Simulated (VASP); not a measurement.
# IrS (P4/mmm) in VASP: notebook

The runs below take IrS through single point, relaxation of cell and atoms, with PBE.

Program: VASP 6.6.1. These are calculated values, not measurements. Logs are shortened: lines on timing, memory, paths and dates and some standing lists are left out, and cuts for length are marked.

### Step 1. The cell of the first run

It takes space group P4/mmm (No. 123, tetragonal). The conventional cell has a = 2.946 Å, b = 2.946 Å, c = 3.261 Å, α = 90.00°, β = 90.00°, γ = 90.00°. Ir (site symmetry 4/mmm) has 8 S at 2.65 Å and 6 Ir at 2.95 to 3.26 Å within 3.5 Å. S (site symmetry 4/mmm) has 8 Ir at 2.65 Å and 6 S at 2.95 to 3.26 Å within 3.5 Å.

### Step 2. Single point, PBE

INCAR

```
PREC = Accurate
ENCUT = 500
EDIFF = 1E-6
ISMEAR = 0
SIGMA = 0.1
LREAL = F
LASPH = T
NELM = 120
ALGO = Normal
ISIF = 2
LWAVE = F
LCHARG = T
GGA = PE
LELF = T
LVHAR = T
NBANDS = 14
GGA_COMPAT = F
```

KPOINTS

```
Automatic mesh
0
Gamma
  18 18 16
```

POSCAR

```
IrS
1.0
    2.9458072464      0.0000000000      0.0000000000
    0.0000000000      2.9458072464      0.0000000000
    0.0000000000      0.0000000000      3.2606660578
Ir S
1 1
Direct
    0.5000000000      0.5000000000      0.5000000000
    0.0000000000      0.0000000000      0.0000000000
```

Potentials or basis: VASP PAW PBE potentials, release 64 (Ir, S).

Command:

```sh
$ cat potpaw_PBE.64/Ir/POTCAR potpaw_PBE.64/S/POTCAR > POTCAR
$ mpirun -np 1 vasp_std > vasp.out
```

OUTCAR:

```text
PREC = Accurate
   ENCUT = 500
   EDIFF = 1E-6
   ISMEAR = 0
   LREAL = F
   LASPH = T
   NELM = 120
   ISIF = 2
   GGA = PE

 ion  position               nearest neighbor table
   1  0.500  0.500  0.500-   2 2.65   2 2.65   2 2.65   2 2.65   2 2.65   2 2.65   2 2.65   2 2.65

   2  0.000  0.000  0.000-   1 2.65   1 2.65   1 2.65   1 2.65   1 2.65   1 2.65   1 2.65   1 2.65

  LATTYP: Found a simple tetragonal cell.
 ALAT       =     2.9458072464
 C/A-ratio  =     1.1068837113

  Lattice vectors:

 A1 = (   2.9458072464,   0.0000000000,   0.0000000000)
 A2 = (   0.0000000000,   2.9458072464,   0.0000000000)
 A3 = (   0.0000000000,   0.0000000000,   3.2606660578)

Analysis of symmetry for initial positions (statically):
=====================================================================
 Subroutine PRICEL returns:
 Original cell was already a primitive cell.

 Routine SETGRP: Setting up the symmetry group for a
 simple tetragonal supercell.

 Subroutine GETGRP returns: Found 16 space group operations
 (whereof 16 operations were pure point group operations)
 out of a pool of 16 trial point group operations.

The static configuration has the point symmetry D_4h.

Analysis of symmetry for dynamics (positions and initial velocities):
=====================================================================
 Subroutine PRICEL returns:
 Original cell was already a primitive cell.

 Routine SETGRP: Setting up the symmetry group for a
 simple tetragonal supercell.

 Subroutine GETGRP returns: Found 16 space group operations
 (whereof 16 operations were pure point group operations)
 out of a pool of 16 trial point group operations.

The dynamic configuration has the point symmetry D_4h.

 Subroutine INISYM returns: Found 16 space group operations
 (whereof 16 operations are pure point group operations),
 and found     1 'primitive' translations

----------------------------------------------------------------------------------------

                                     Primitive cell

  volume of cell :      28.2953

  direct lattice vectors                    reciprocal lattice vectors
     2.945807246  0.000000000  0.000000000     0.339465524  0.000000000  0.000000000
     0.000000000  2.945807246  0.000000000     0.000000000  0.339465524  0.000000000
     0.000000000  0.000000000  3.260666058     0.000000000  0.000000000  0.306685807

  length of vectors
     2.945807246  2.945807246  3.260666058     0.339465524  0.339465524  0.306685807

[... 92 lines left out ...]
   NUPDOWN=      -1.0000    fix difference up-down
   EMIN   =  10.00;   EMAX   =-10.00  energy-range for DOS
   EFERMI =   0.00;   METHOD = LEGACY
   ISMEAR =     0;   SIGMA  =   0.10  broadening in eV -4-tet -1-fermi 0-gaus
   EFERMI_NEDOS =   21; number of points for ismear=-14 and -15
   IALGO  =     38    algorithm
   IMIX   =      4    mixing-type and parameters
     AMIX     =   0.40;   BMIX     =  1.00
     AMIX_MAG =   1.60;   BMIX_MAG =  1.00
  volume/ion in A,a.u.               =      14.15        95.47
  Fermi-wavevector in a.u.,A,eV,Ry     =   1.324952  2.503797 23.885010  1.755499
  Thomas-Fermi vector in A             =   2.454449
   LORBIT       =      0    0 simple, 1 ext, 2 COOP (PROOUT), +10 PAW based schemes
   GGA     = PE    functional components
   LHFCALC =     F    Hartree Fock is set to
   AEXX    =    0.0000 exact exchange contribution
   IVDW    =     0    specifies the selected vdW correction
   LEPSILON=     F    determine dielectric tensor
   LRPA    =     F    only Hartree local field effects (RPA)
 non-spin polarized calculation
 Gauss-broadening in eV      SIGMA  =   0.10
  energy-cutoff  :      500.00
  volume of cell :       28.30
 maximum number of plane-waves:       738
 NGX is ok and might be reduce to    24
   NGX = 11   NGY = 11   NGZ = 11

 number of electron      14.9999998 magnetization

 Free energy of the ion-electron system (eV)
  ---------------------------------------------------
  ext. energy  EPLUGINS =         0.00000000
  ---------------------------------------------------
  free energy    TOTEN  =       -11.71973086 eV

  energy without entropy =      -11.70970907  energy(sigma->0) =      -11.71471997

 E-fermi :  10.1485     XC(G=0): -12.8527

 val. band max:       10.1462082863   @ k =   0.2778   0.1667   0.2500
 cond. band min:      10.1492118680   @ k =   0.2778   0.2778   0.1875
 fundamental gap:      0.0030035817
 Fermi energy:        10.1485172490

 k-point     1 :       0.0000    0.0000    0.0000
  band No.  band energies     occupation
      1      -6.7566      2.00000
      2       4.9792      2.00000
      3       5.0448      2.00000
      4       6.5295      2.00000
      5       8.3054      2.00000
      6       8.3054      2.00000
      7       8.6266      2.00000
      8       8.6266      2.00000
      9       9.1550      2.00000
     10      11.2460      0.00000
     11      18.5163      0.00000
     12      19.3289      0.00000
     13      26.4868      0.00000
     14      26.4945      0.00000
[... 377 lines left out ...]
      1      -5.1686      2.00000
      2       1.9797      2.00000
      3       4.8914      2.00000
      4       5.4641      2.00000
      5       6.3851      2.00000
      6       8.4945      2.00000
      7       9.0391      2.00000
      8      10.7047      0.00000
      9      11.5602      0.00000
     10      14.6454      0.00000
     11      17.4589      0.00000
     12      18.8200      0.00000
     13      18.9751      0.00000
     14      21.9073      0.00000

 [... further k-points ...]

------------------------ aborting loop because EDIFF is reached ----------------------------------------

  FORCE on cell =-STRESS in cart. coord.  units (eV):
  Direction    XX          YY          ZZ          XY          YZ          ZX
  --------------------------------------------------------------------------------------
  -------------------------------------------------------------------------------------
  Total        0.0512633      0.0512633      0.0373917      0.0000000      0.0000000      0.0000000
  in kB        2.9026979      2.9026979      2.1172425      0.0000000      0.0000000      0.0000000
  external PRESSURE =       2.6408794 kB  Pullay stress =       0.0000000 kB

 VOLUME and BASIS-vectors are now :
 -----------------------------------------------------------------------------
  energy-cutoff  :      500.00
  volume of cell :       28.30
      direct lattice vectors                 reciprocal lattice vectors
     2.945807246  0.000000000  0.000000000     0.339465524  0.000000000  0.000000000
     0.000000000  2.945807246  0.000000000     0.000000000  0.339465524  0.000000000
     0.000000000  0.000000000  3.260666058     0.000000000  0.000000000  0.306685807

 POSITION                                       TOTAL-FORCE (eV/Angst)
 -----------------------------------------------------------------------------------
      1.47290      1.47290      1.63033         0.000000      0.000000      0.000000
      0.00000      0.00000      0.00000         0.000000      0.000000      0.000000
 -----------------------------------------------------------------------------------
    total drift:                                0.000000      0.000000     -0.000000

  FREE ENERGIE OF THE ION-ELECTRON SYSTEM (eV)
  ---------------------------------------------------
  free  energy   TOTEN  =       -11.7197308634 eV

  energy  without entropy=      -11.7097090747  energy(sigma->0) =      -11.71471997
```

It took 41 s on 1 thread of Intel Xeon 6975P-C (Granite Rapids), shared host; peak memory 0.3 GiB.

What came out:

| Item | Value |
| --- | --- |
| Free energy | -11.7197 eV |
| Pressure | 0.3 GPa |
| Band gap on the k mesh | zero (an odd number of electrons rules out a gap without spin polarisation) |

Stress tensor (GPa, compression positive):
```
0.29 0.00 0.00
0.00 0.29 0.00
0.00 0.00 0.21
```

Levels at points of the mesh, in eV from the Fermi level:
| k point | band 5 | band 6 | band 7 | band 8 | band 9 | band 10 | band 11 | band 12 |
| --- | --- | --- | --- | --- | --- | --- | --- | --- |
| (0.00, 0.00, 0.00) | -1.84 | -1.84 | -1.52 | -1.52 | -0.99 | 1.10 | 8.37 | 9.18 |
| (0.50, 0.00, 0.00) | -4.18 | -1.12 | 0.37 | 2.32 | 2.50 | 4.34 | 6.40 | 6.70 |
| (0.50, 0.50, 0.00) | -3.33 | -3.33 | -2.12 | -1.69 | 0.46 | 3.27 | 9.57 | 9.57 |
| (0.00, 0.00, 0.50) | -4.35 | -1.08 | -0.82 | 2.68 | 2.68 | 5.57 | 5.88 | 7.51 |
| (0.50, 0.00, 0.50) | -2.66 | -2.26 | -1.13 | -0.51 | -0.35 | 2.12 | 10.12 | 10.56 |
| (0.50, 0.50, 0.50) | -0.18 | 0.50 | 1.98 | 2.16 | 2.16 | 2.41 | 2.41 | 2.91 |

Caveat: spin-orbit coupling is left out, which moves the levels of the heavy elements.

### Step 3. Relaxation of cell and atoms, PBE

INCAR

```
SYSTEM = IrS
PREC     = Accurate       ! precision mode
ENCUT    = 500            ! plane-wave cutoff, eV
EDIFF    = 1E-7           ! SCF threshold, eV
ISMEAR   = 0              ! smearing method
SIGMA    = 0.1            ! smearing width, eV
LREAL    = .False.        ! projectors in reciprocal space
LASPH    = .True.         ! aspherical terms in the spheres
NELM     = 120            ! most SCF steps
ALGO     = Normal         ! electronic algorithm
ISIF     = 3              ! what is computed and relaxed
LWAVE    = .False.        ! write WAVECAR
LCHARG   = .False.        ! write CHGCAR
GGA      = PE             ! functional
IBRION   = 2              ! ionic algorithm
NSW      = 100            ! ionic steps
EDIFFG   = -0.01          ! ionic threshold
GGA_COMPAT= .False.      
NELMIN   = 4
```

KPOINTS

```
Automatic mesh
0
Gamma
  18 18 16
  0 0 0
```

POSCAR

```
IrS
1.0
    2.9180060660      0.0000000000      0.0000000000
    0.0000000000      2.9180060660      0.0000000000
    0.0000000000      0.0000000000      3.3295437683
Ir S
1 1
Direct
    0.5000000000      0.5000000000      0.5000000000
    0.0000000000      0.0000000000      0.0000000000
```

Potentials or basis: VASP PAW PBE potentials, release 64 (Ir, S).

Command:

```sh
$ cat potpaw_PBE.64/Ir/POTCAR potpaw_PBE.64/S/POTCAR > POTCAR
$ mpirun -np 1 vasp_std > vasp.out
```

Run time: 2.1 min. Hardware: 1 thread of Intel Xeon 6975P-C (Granite Rapids), shared host; peak memory 0.3 GiB.

Results (log left out):

```
Free energy                           : -11.7198 eV
Relaxed volume                        : 14.17 Å³/atom
Relaxed cell                          : a = 2.948 Å, b = 2.948 Å, c = 3.260 Å, α = 90.00°, β = 90.00°, γ = 90.00°
Space group after relaxing (to 0.1 Å) : P4/mmm (No. 123)
Energy gained by relaxing             : 2.7 meV/atom
Ionic steps                           : 7
Pressure after relaxing               : 0.0 GPa
Band gap on the k mesh                : zero (an odd number of electrons rules out a gap without spin polarisation)
```

The path:
| step | energy change (eV) | largest force (eV/Å) | pressure (GPa) | volume (Å³) |
| --- | --- | --- | --- | --- |
| 1 | 0.0000 | 0.0000 | -0.04 | 28.35 |
| 2 | -0.0037 | 0.0000 | 0.02 | 28.34 |
| 3 | -0.0053 | 0.0000 | 0.15 | 28.31 |
| 4 | -0.0053 | 0.0000 | 0.16 | 28.31 |
| 5 | -0.0053 | 0.0000 | 0.17 | 28.31 |
| 6 | -0.0053 | 0.0000 | -0.39 | 28.39 |
| 7 | -0.0053 | 0.0000 | 0.01 | 28.33 |

Final structure:
```yaml
crystal:
  lattice:
    - [2.94798, 0.00000, 0.00000]
    - [0.00000, 2.94798, 0.00000]
    - [0.00000, 0.00000, 3.26004]
  atoms:
    - { symbol: Ir, position: [0.50000, 0.50000, 0.50000] }
    - { symbol: S, position: [0.00000, 0.00000, 0.00000] }
```

Levels at points of the mesh, in eV from the Fermi level:
| k point | band 6 | band 7 | band 8 | band 9 | band 10 | band 11 |
| --- | --- | --- | --- | --- | --- | --- |
| (0.00, 0.00, 0.00) | -1.85 | -1.52 | -1.52 | -1.00 | 1.09 | 8.37 |
| (0.50, 0.00, 0.00) | -1.12 | 0.37 | 2.32 | 2.49 | 4.35 | 6.40 |
| (0.50, 0.50, 0.00) | -3.32 | -2.11 | -1.68 | 0.46 | 3.25 | 9.57 |
| (0.00, 0.00, 0.50) | -1.07 | -0.82 | 2.67 | 2.67 | 5.58 | 5.87 |
| (0.50, 0.00, 0.50) | -2.25 | -1.13 | -0.52 | -0.34 | 2.11 | 10.13 |
| (0.50, 0.50, 0.50) | 0.50 | 1.99 | 2.16 | 2.16 | 2.41 | 2.41 |

Caveat: spin-orbit coupling is left out, which moves the levels of the heavy elements.
